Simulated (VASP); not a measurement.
# ZrNb2N3 (P3m1) in VASP: a series of runs

The runs below take ZrNb2N3 through single point, relaxation of cell and atoms, with PBE.

Everything below comes from runs of VASP 6.6.1. Logs are shortened: lines on timing, memory, paths and dates and some standing lists are left out, and cuts for length are marked.

**1. The cell of the first run**

Symmetry: P3m1, No. 156, trigonal system. The conventional cell has a = 3.458 Å, b = 3.458 Å, c = 8.166 Å, α = 90.00°, β = 90.00°, γ = 120.00°. Zr (site symmetry 3m) has 4 N at 2.13 to 2.15 Å within 2.8 Å. Within 2.8 Å of Nb (site symmetry 3m) lie 4 N at 2.09 to 2.10 Å. Nb (site symmetry 3m) has 4 N at 2.05 to 2.08 Å within 2.7 Å. N (site symmetry 3m) has 4 Nb at 2.05 to 2.10 Å within 2.7 Å. N (site symmetry 3m) has 1 Nb at 2.08 Å and 3 Zr at 2.13 Å within 2.8 Å. N (site symmetry 3m) has 3 Nb at 2.09 Å and 1 Zr at 2.15 Å within 2.8 Å.

The cell was built from a structure type or drawn by symmetry, and may not be a known phase.

**2. Single point, PBE**

File INCAR:

```
SYSTEM = ZrNb2N3
  PREC = Accurate
  ENCUT = 600
  EDIFF = 1E-6
  ISMEAR = 0
  SIGMA = 0.15
  LREAL = .False.
  LASPH = .True.
  NELM = 120
  ALGO = Normal
  ISIF = 2
  LWAVE = .False.
  LCHARG = .False.
  GGA = PE
  NBANDS = 36
  GGA_COMPAT = .False.
```

File KPOINTS:

```
regular mesh
0
Gamma
  4 4 2
  0 0 0
```

File POSCAR:

```
ZrNb2N3
1.0
    3.4580804247      0.0000000000      0.0000000000
   -1.7290402123      2.9947854961      0.0000000000
    0.0000000000      0.0000000000      8.1655951254
Zr Nb N
1 2 3
Direct
    0.3333333333      0.6666666667      0.6641977958
    0.0000000000      0.0000000000      1.0047724060
    0.6666666667      0.3333333333      0.3184966592
    0.0000000000      0.0000000000      0.2618316263
    0.6666666667      0.3333333333      0.5733898794
    0.3333333333      0.6666666667      0.9273126633
```

Potentials or basis: VASP PAW PBE potentials, release 64 (Zr_sv, Nb_sv, N).

Started as:

```
$ cat potpaw_PBE.64/Zr_sv/POTCAR potpaw_PBE.64/Nb_sv/POTCAR potpaw_PBE.64/N/POTCAR > POTCAR
$ mpirun -np 1 vasp_std > vasp.out
```

OUTCAR:

```text
SYSTEM = ZrNb2N3
   PREC = Accurate
   ENCUT = 600
   EDIFF = 1E-6
   ISMEAR = 0
   LREAL = .False.
   LASPH = .True.
   NELM = 120
   ISIF = 2
   GGA = PE

 ion  position               nearest neighbor table
   1  0.333  0.667  0.664-   5 2.13   5 2.13   5 2.13   6 2.15   2 3.42   2 3.42   2 3.42   3 3.46
                             3 3.46   3 3.46
   2  0.000  0.000  0.005-   6 2.09   6 2.09   6 2.09   4 2.10   1 3.42   1 3.42   1 3.42
   3  0.667  0.333  0.318-   4 2.05   4 2.05   4 2.05   5 2.08   1 3.46   1 3.46   1 3.46
   4  0.000  0.000  0.262-   3 2.05   3 2.05   3 2.05   2 2.10
   5  0.667  0.333  0.573-   3 2.08   1 2.13   1 2.13   1 2.13
   6  0.333  0.667  0.927-   2 2.09   2 2.09   2 2.09   1 2.15

  LATTYP: Found a hexagonal cell.
 ALAT       =     3.4580804247
 C/A-ratio  =     2.3613086229

  Lattice vectors:

 A1 = (   3.4580804247,   0.0000000000,   0.0000000000)
 A2 = (  -1.7290402123,   2.9947854961,   0.0000000000)
 A3 = (   0.0000000000,   0.0000000000,   8.1655951254)

Analysis of symmetry for initial positions (statically):
=====================================================================
 Subroutine PRICEL returns:
 Original cell was already a primitive cell.

 Routine SETGRP: Setting up the symmetry group for a
 hexagonal supercell.

 Subroutine GETGRP returns: Found  6 space group operations
 (whereof  6 operations were pure point group operations)
 out of a pool of 24 trial point group operations.

The static configuration has the point symmetry C_3v.

Analysis of symmetry for dynamics (positions and initial velocities):
=====================================================================
 Subroutine PRICEL returns:
 Original cell was already a primitive cell.

 Routine SETGRP: Setting up the symmetry group for a
 hexagonal supercell.

 Subroutine GETGRP returns: Found  6 space group operations
 (whereof  6 operations were pure point group operations)
 out of a pool of 24 trial point group operations.

The dynamic configuration has the point symmetry C_3v.

 Subroutine INISYM returns: Found  6 space group operations
 (whereof  6 operations are pure point group operations),
 and found     1 'primitive' translations

----------------------------------------------------------------------------------------

                                     Primitive cell

  volume of cell :      84.5646

  direct lattice vectors                    reciprocal lattice vectors
     3.458080425  0.000000000  0.000000000     0.289177774  0.166956866  0.000000000
    -1.729040212  2.994785496  0.000000000     0.000000000  0.333913731  0.000000000
     0.000000000  0.000000000  8.165595125     0.000000000  0.000000000  0.122465048

  length of vectors
     3.458080425  3.458080425  8.165595125     0.333913731  0.333913731  0.122465048

  position of ions in fractional coordinates (direct lattice)
     0.333333333  0.666666667  0.664197796
     0.000000000  0.000000000  0.004772406
     0.666666667  0.333333333  0.318496659
     0.000000000  0.000000000  0.261831626
     0.666666667  0.333333333  0.573389879
     0.333333333  0.666666667  0.927312663

  ion indices of the primitive-cell ions
   primitive index   ion index
                 1           1
                 2           2
                 3           3
                 4           4
                 5           5
                 6           6

----------------------------------------------------------------------------------------

 KPOINTS: regular mesh

Automatic generation of k-mesh.
 Grid dimensions read from file:
 generate k-points for:    4    4    2

 Generating k-lattice:

  Cartesian coordinates                     Fractional coordinates (reciprocal lattice)
     0.072294444  0.041739216  0.000000000     0.250000000  0.000000000  0.000000000
     0.000000000  0.083478433  0.000000000     0.000000000  0.250000000  0.000000000
     0.000000000  0.000000000  0.061232524     0.000000000  0.000000000  0.500000000

  Length of vectors
     0.083478433  0.083478433  0.061232524

  Shift w.r.t. Gamma in fractional coordinates (k-lattice)
     0.000000000  0.000000000  0.000000000

 Subroutine IBZKPT returns following result:
 ===========================================

 Found      8 irreducible k-points:

 Following reciprocal coordinates:
            Coordinates               Weight
  0.000000  0.000000  0.000000      1.000000
  0.250000  0.000000  0.000000      6.000000
  0.500000  0.000000  0.000000      3.000000
  0.250000  0.250000  0.000000      6.000000
  0.000000  0.000000  0.500000      1.000000
  0.250000  0.000000  0.500000      6.000000
  0.500000  0.000000  0.500000      3.000000
  0.250000  0.250000  0.500000      6.000000
   k-points           NKPTS =      8   k-points in BZ     NKDIM =      8   number of bands    NBANDS=     36
   number of dos      NEDOS =    301   number of ions     NIONS =      6
   total plane-waves  NPLWV =  54880
   dimension x,y,z NGX =    28 NGY =   28 NGZ =   70
   dimension x,y,z NGXF=    56 NGYF=   56 NGZF=  140
   ions per type =               1   2   3
   NGX,Y,Z   is equivalent  to a cutoff of  13.46, 13.46, 14.25 a.u.
   NGXF,Y,Z  is equivalent  to a cutoff of  26.92, 26.92, 28.50 a.u.
 SYSTEM =  ZrNb2N3
   PREC   = accura    normal or accurate (medium, high low for compatibility)
   ISTART =      0    job   : 0-new  1-cont  2-samecut
   ICHARG =      2    charge: 1-file 2-atom 10-const
   ISPIN  =      1    spin polarized calculation?
   LNONCOLLINEAR =      F non collinear calculations
   LSORBIT =      F    spin-orbit coupling
   LASPH  =      T    aspherical Exc in radial PAW
   ENCUT  =  600.0 eV  44.10 Ry    6.64 a.u.   6.91  6.91 16.31*2*pi/ulx,y,z
   NELM   =    120;   NELMIN=  2; NELMDL= -5     # of ELM steps
   EDIFF  = 0.1E-05   stopping-criterion for ELM
   LREAL  =      F    real-space projection
   EDIFFG = 0.1E-04   stopping-criterion for IOM
   NSW    =      0    number of steps for IOM
   IBRION =     -1    ionic relax: 0-MD 1-quasi-New 2-CG
   NFREE  =      0    steps in history (QN), initial steepest desc. (CG)
   ISIF   =      2    stress and relaxation
   ISYM   =      2    0-nonsym 1-usesym 2-fastsym
   POTIM  = 0.5000    time-step for ionic-motion
   TEBEG  =    0.0;   TEEND  =   0.0 temperature during run
   PSTRESS=    0.0 pullay stress
   NELECT =      53.0000    total number of electrons
   NUPDOWN=      -1.0000    fix difference up-down
   EMIN   =  10.00;   EMAX   =-10.00  energy-range for DOS
   EFERMI =   0.00;   METHOD = LEGACY
   ISMEAR =     0;   SIGMA  =   0.15  broadening in eV -4-tet -1-fermi 0-gaus
   EFERMI_NEDOS =   21; number of points for ismear=-14 and -15
   IALGO  =     38    algorithm
   IMIX   =      4    mixing-type and parameters
     AMIX     =   0.40;   BMIX     =  1.00
     AMIX_MAG =   1.60;   BMIX_MAG =  1.00
  volume/ion in A,a.u.               =      14.09        95.11
  Fermi-wavevector in a.u.,A,eV,Ry     =   1.400997  2.647501 26.705418  1.962793
  Thomas-Fermi vector in A             =   2.523902
   LORBIT       =      0    0 simple, 1 ext, 2 COOP (PROOUT), +10 PAW based schemes
   GGA     = PE    functional components
   LHFCALC =     F    Hartree Fock is set to
   AEXX    =    0.0000 exact exchange contribution
   IVDW    =     0    specifies the selected vdW correction
   LEPSILON=     F    determine dielectric tensor
   LRPA    =     F    only Hartree local field effects (RPA)
 non-spin polarized calculation
 Gauss-broadening in eV      SIGMA  =   0.15
  energy-cutoff  :      600.00
  volume of cell :       84.56
 maximum number of plane-waves:      2828
 NGX is ok and might be reduce to    28
   NGX = 13   NGY = 13   NGZ = 33

 number of electron      53.0000000 magnetization

 Free energy of the ion-electron system (eV)
  ---------------------------------------------------
  ext. energy  EPLUGINS =         0.00000000
  ---------------------------------------------------
  free energy    TOTEN  =       -59.65168984 eV

  energy without entropy =      -59.59618851  energy(sigma->0) =      -59.62393918

 E-fermi :   9.5565     XC(G=0): -11.5526

 val. band max:        9.5157883242   @ k =   0.2500   0.2500   0.0000
 cond. band min:       9.5873606829   @ k =   0.2500   0.2500   0.5000
 fundamental gap:      0.0715723587
 Fermi energy:         9.5565227083

 k-point     1 :       0.0000    0.0000    0.0000
  band No.  band energies     occupation
      1     -46.3617      2.00000
      2     -46.2885      2.00000
      3     -39.7973      2.00000
      4     -22.6208      2.00000
      5     -22.3602      2.00000
      6     -22.3602      2.00000
[... 28 lines left out ...]
     35      14.6655      0.00000
     36      14.6728      0.00000

 k-point     2 :       0.2500    0.0000    0.0000
  band No.  band energies     occupation
      1     -46.3470      2.00000
      2     -46.2780      2.00000
      3     -39.7743      2.00000
      4     -22.6174      2.00000
      5     -22.5450      2.00000
      6     -22.4234      2.00000
[... 28 lines left out ...]
     35      13.7418      0.00000
     36      14.0167      0.00000

 k-point     3 :       0.5000    0.0000    0.0000
  band No.  band energies     occupation
      1     -46.3321      2.00000
      2     -46.2675      2.00000
      3     -39.7513      2.00000
      4     -22.7300      2.00000
      5     -22.6917      2.00000
      6     -22.4455      2.00000
[... 28 lines left out ...]
     35      12.9407      0.00000
     36      13.1508      0.00000

 k-point     4 :       0.2500    0.2500    0.0000
  band No.  band energies     occupation
      1     -46.3321      2.00000
      2     -46.2675      2.00000
      3     -39.7513      2.00000
      4     -22.6809      2.00000
      5     -22.6389      2.00000
      6     -22.5180      2.00000
[... 28 lines left out ...]
     35      13.4574      0.00000
     36      13.8815      0.00000

 k-point     5 :       0.0000    0.0000    0.5000
  band No.  band energies     occupation
      1     -46.3617      2.00000
      2     -46.2886      2.00000
      3     -39.7973      2.00000
      4     -22.6263      2.00000
      5     -22.3603      2.00000
      6     -22.3603      2.00000
[... 28 lines left out ...]
     35      13.9199      0.00000
     36      13.9211      0.00000

 k-point     6 :       0.2500    0.0000    0.5000
  band No.  band energies     occupation
      1     -46.3470      2.00000
      2     -46.2780      2.00000
      3     -39.7743      2.00000
      4     -22.6181      2.00000
      5     -22.5434      2.00000
      6     -22.4254      2.00000
[... 28 lines left out ...]
     35      13.9712      0.00000
     36      14.0056      0.00000

 k-point     7 :       0.5000    0.0000    0.5000
  band No.  band energies     occupation
      1     -46.3321      2.00000
      2     -46.2675      2.00000
      3     -39.7513      2.00000
      4     -22.7307      2.00000
      5     -22.6902      2.00000
      6     -22.4453      2.00000
[... 28 lines left out ...]
     35      13.1952      0.00000
     36      13.7383      0.00000

 k-point     8 :       0.2500    0.2500    0.5000
  band No.  band energies     occupation
      1     -46.3321      2.00000
      2     -46.2675      2.00000
      3     -39.7513      2.00000
      4     -22.6809      2.00000
      5     -22.6387      2.00000
      6     -22.5193      2.00000
[... 28 lines left out ...]
     35      13.4102      0.00000
     36      13.8875      0.00000

------------------------ aborting loop because EDIFF is reached ----------------------------------------

  FORCE on cell =-STRESS in cart. coord.  units (eV):
  Direction    XX          YY          ZZ          XY          YZ          ZX
  --------------------------------------------------------------------------------------
  -------------------------------------------------------------------------------------
  Total        0.0347166      0.0347166     -0.1476211      0.0000000      0.0000000      0.0000000
  in kB        0.6577475      0.6577475     -2.7968576      0.0000000      0.0000000      0.0000000
  external PRESSURE =      -0.4937875 kB  Pullay stress =       0.0000000 kB

 VOLUME and BASIS-vectors are now :
 -----------------------------------------------------------------------------
  energy-cutoff  :      600.00
  volume of cell :       84.56
      direct lattice vectors                 reciprocal lattice vectors
     3.458080425  0.000000000  0.000000000     0.289177774  0.166956866  0.000000000
    -1.729040212  2.994785496  0.000000000     0.000000000  0.333913731  0.000000000
     0.000000000  0.000000000  8.165595125     0.000000000  0.000000000  0.122465048

 POSITION                                       TOTAL-FORCE (eV/Angst)
 -----------------------------------------------------------------------------------
     -0.00000      1.99652      5.42357         0.000000     -0.000000      0.011870
      0.00000      0.00000      0.03897         0.000000      0.000000      0.003692
      1.72904      0.99826      2.60071        -0.000000      0.000000     -0.021957
      0.00000      0.00000      2.13801        -0.000000     -0.000000      0.050044
      1.72904      0.99826      4.68207         0.000000     -0.000000     -0.044505
     -0.00000      1.99652      7.57206         0.000000      0.000000      0.000856
 -----------------------------------------------------------------------------------
    total drift:                                0.000000      0.000000      0.000631

  FREE ENERGIE OF THE ION-ELECTRON SYSTEM (eV)
  ---------------------------------------------------
  free  energy   TOTEN  =       -59.6516898398 eV

  energy  without entropy=      -59.5961885110  energy(sigma->0) =      -59.62393918
```

Wall time 35 s (1 thread of AMD EPYC 7R13 (Zen 3), shared host); peak memory 0.19 GiB.

What came out:

| Quantity | Value |
| --- | --- |
| Free energy | -59.6517 eV |
| Pressure | 0.0 GPa |
| Largest force | 0.050 eV/Å |
| Band gap on the k mesh | zero (an odd number of electrons rules out a gap without spin polarisation) |

Forces in eV/Å, atoms in the order of the input:
```
Zr   0.000  0.000  0.012
Nb   0.000  0.000  0.004
Nb   0.000  0.000 -0.022
N    0.000  0.000  0.050
N    0.000  0.000 -0.045
N    0.000  0.000  0.001
```

Stress tensor (GPa, compression positive):
```
 0.07  0.00  0.00
 0.00  0.07  0.00
 0.00  0.00 -0.28
```

Levels at points of the mesh, in eV from the Fermi level:
```csv
k point,band 23,band 24,band 25,band 26,band 27,band 28,band 29,band 30
"(0.00, 0.00, 0.00)",-5.00,-5.00,-0.11,0.44,0.44,0.51,0.51,1.67
"(0.50, 0.00, 0.00)",-3.78,-3.72,-1.51,-0.25,-0.08,0.59,1.00,1.14
"(0.00, 0.00, 0.50)",-5.03,-5.03,0.24,0.24,0.67,0.67,0.89,0.99
"(0.50, 0.00, 0.50)",-3.99,-3.94,-1.74,-1.19,0.57,0.61,0.98,1.30
```

Caveat: the k points lie up to 0.52 Å⁻¹ apart, too coarse for converged energies and pressures of a metal.

**3. Relaxation of cell and atoms, PBE**

This run uses another cell than the first one, of 13.10 Å³/atom.

File INCAR:

```
SYSTEM = ZrNb2N3
PREC     = Accurate       ! precision mode
ENCUT    = 600            ! plane-wave cutoff, eV
EDIFF    = 1E-7           ! SCF threshold, eV
ISMEAR   = 0              ! smearing method
SIGMA    = 0.15           ! smearing width, eV
LREAL    = .FALSE.        ! projectors in reciprocal space
LASPH    = .TRUE.         ! aspherical terms in the spheres
NELM     = 120            ! most SCF steps
ALGO     = Normal         ! electronic algorithm
ISIF     = 3              ! what is computed and relaxed
LWAVE    = .FALSE.        ! write WAVECAR
LCHARG   = .FALSE.        ! write CHGCAR
GGA      = PE             ! functional
IBRION   = 2              ! ionic algorithm
NSW      = 36             ! ionic steps
EDIFFG   = -0.08          ! ionic threshold
GGA_COMPAT= .FALSE.      
NELMIN   = 4
```

File KPOINTS:

```
Automatic mesh
0
G
  4 4 2
  0 0 0
```

File POSCAR:

```
ZrNb2N3
1.0
    3.9449913500      0.0000000000      0.0000000000
   -1.9724956700      3.4164627300      0.0000000000
    0.0000000000      0.0000000000      5.8321174000
Zr Nb N
1 2 3
Direct
    0.0000000000      0.0000000000      0.7886582900
    0.3333333300      0.6666666700      0.2440783900
    0.3333333300      0.6666666700      0.6419498500
    0.5222506300      0.4777493700      0.0231671700
    0.5222506300      0.0445012700      0.0231671700
    0.9554987300      0.4777493700      0.0231671700
```

Potentials or basis: VASP PAW PBE potentials, release 64 (Zr_sv, Nb_sv, N).

Started as:

```
$ cat potpaw_PBE.64/Zr_sv/POTCAR potpaw_PBE.64/Nb_sv/POTCAR potpaw_PBE.64/N/POTCAR > POTCAR
$ mpirun -np 1 vasp_std > vasp.out
```

It took 8.5 min on 1 thread of Intel Xeon 6975P-C (Granite Rapids), shared host; peak memory 0.23 GiB.

Results (log left out):

- Free energy: -51.5357 eV
- Relaxed volume: 19.80 Å³/atom
- Relaxed cell: a = 4.879 Å, b = 4.879 Å, c = 5.764 Å, α = 90.00°, β = 90.00°, γ = 120.00°
- Space group after relaxing (to 0.1 Å): P-6m2 (No. 187)
- Pressure after relaxing: 0.1 GPa
- Largest force after relaxing: 0.073 eV/Å
- Band gap on the k mesh: zero (an odd number of electrons rules out a gap without spin polarisation)

Forces on the atoms (eV/Å):
```
Zr   0.000  0.000  0.073
Nb   0.000  0.000  0.030
Nb   0.000  0.000 -0.070
N    0.008 -0.005 -0.011
N    0.000  0.010 -0.011
N   -0.008 -0.005 -0.011
```

Stress tensor (GPa, compression positive):
```
-0.23  0.00  0.00
 0.00 -0.23  0.00
 0.00  0.00  0.62
```

Final structure:
```
Zr Nb N
1.0
     4.87867    0.00000    0.00000
    -2.43934    4.22505    0.00000
     0.00000    0.00000    5.76381
Zr Nb N
1 2 3
Direct
  0.00000 0.00000 0.95598
  0.33333 0.66667 0.19074
  0.33333 0.66667 0.72452
  0.50120 0.49880 0.95765
  0.50120 0.00240 0.95765
  0.99760 0.49880 0.95765
```

Levels at points of the mesh, in eV from the Fermi level:
| k point | band 24 | band 25 | band 26 | band 27 | band 28 | band 29 | band 30 | band 31 |
| --- | --- | --- | --- | --- | --- | --- | --- | --- |
| (0.00, 0.00, 0.00) | -1.16 | -0.40 | -0.40 | -0.23 | 0.13 | 1.80 | 1.80 | 2.95 |
| (0.50, 0.00, 0.00) | -1.19 | -0.60 | -0.10 | 0.58 | 0.79 | 1.03 | 1.99 | 2.13 |
| (0.00, 0.00, 0.50) | -0.70 | -0.70 | -0.56 | -0.40 | -0.23 | 1.63 | 1.69 | 1.69 |
| (0.50, 0.00, 0.50) | -0.86 | -0.58 | -0.24 | -0.19 | 0.37 | 0.50 | 0.73 | 1.79 |

Caveat: the k points lie up to 0.55 Å⁻¹ apart in the final cell, too coarse for converged energies and pressures of a metal; the volume moved by over 15 % at a fixed basis, so the end points are rough; the relaxation stopped at a loose force limit of 0.08 eV/Å, so its end isn't a converged minimum.
